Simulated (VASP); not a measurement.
The system is TlBr.

```
Tl Br
1.0
     4.05806    0.00000    0.00000
     0.00000    4.05806    0.00000
     0.00000    0.00000    4.05806
Tl Br
1 1
Direct
  0.00000 0.00000 0.00000
  0.50000 0.50000 0.50000
```

Base run:

| Item | Value |
| --- | --- |
| Program | VASP 6.6.1 |
| Functional | LDA |
| Potentials or basis | VASP PAW LDA potentials, release 64 (Tl_d, Br) |
| Cutoff | 500 eV |
| k mesh | 7 × 7 × 7 |
| Occupations | fermi-dirac, width 0.05 eV |
| Spin | no spin polarisation |

Its results: band gap on the k mesh 2.19 eV; pressure -3.6 GPa.

Question: The run is repeated on the same cell with these changes: functional from LDA to PBE; potentials or basis from VASP PAW LDA potentials, release 64 (Tl_d, Br) to VASP PAW PBE potentials, release 64 (Tl_d, Br). What comes out?

Answer: Band gap on the k mesh 2.38 eV; pressure -0.1 GPa.

Caveats: spin-orbit coupling is left out, which moves the levels of the heavy elements; an odd mesh through Γ misses points on the zone boundary, where band edges can lie; the cell stands under tension (at least some runs).

Wall-clock times with 2 atoms in the input: LDA single point, 16 s; PBE single point, 18 s. They ran on one MPI rank of Intel Xeon 8259CL. Launch command: `mpirun -np 1 vasp_std > vasp.out`. This isn't a like-for-like benchmark. The hosts were shared with other jobs, which can slow a run.
